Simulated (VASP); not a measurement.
Input of a VASP 6.6.1 run:

The input INCAR:

```
SYSTEM = TePt
ALGO = Normal
EDIFF = 1E-6
ENCUT = 520
GGA = PS
ISIF = 2
ISMEAR = 0
LASPH = .True.
LCHARG = .False.
LREAL = .False.
LWAVE = .False.
NBANDS = 24
NELM = 80
PREC = Accurate
SIGMA = 0.1
```

Contents of KPOINTS:

```
k-points
0
Gamma
  12 12 12
  0 0 0
```

Contents of POSCAR:

```
TePt
1.0
    1.9819542170      1.1442818007      6.6109067986
   -1.9819542170      1.1442818007      6.6109067986
    0.0000000000     -2.2885636014      6.6109067986
Te Pt
2 2
Direct
    0.5984785785      0.5984785785      0.5984785785
    0.4015214215      0.4015214215      0.4015214215
    0.8698131405      0.8698131405      0.8698131405
    0.1301868595      0.1301868595      0.1301868595
```

Potentials or basis: VASP PAW PBE potentials, release 64 (Te, Pt).

Run with:

```sh
$ cat potpaw_PBE.64/Te/POTCAR potpaw_PBE.64/Pt/POTCAR > POTCAR
$ mpirun -np 1 vasp_std > vasp.out
```

**Question.** What does it give for the band gap on the k mesh?

**Answer.** Zero (bands 16 and 17 overlap by 2.61 eV).

**Question.** What does it give for the largest force?

**Answer.** 0.008 eV/Å.

**Question.** What does it give for the pressure?

**Answer.** -0.1 GPa.

Forces in eV/Å, atoms in the order of the input:
```
Te   0.000  0.000 -0.008
Te   0.000  0.000  0.008
Pt   0.000  0.000 -0.001
Pt   0.000  0.000  0.001
```

Caveat: the PAW data sets were made with another functional, which shifts forces and pressure a little; spin-orbit coupling is left out, which moves the levels of the heavy elements.

Run time: the PBEsol single point behind this (4 atoms in its input) took 38 min on one MPI rank of Intel Xeon 8259CL. The host was shared with other jobs.
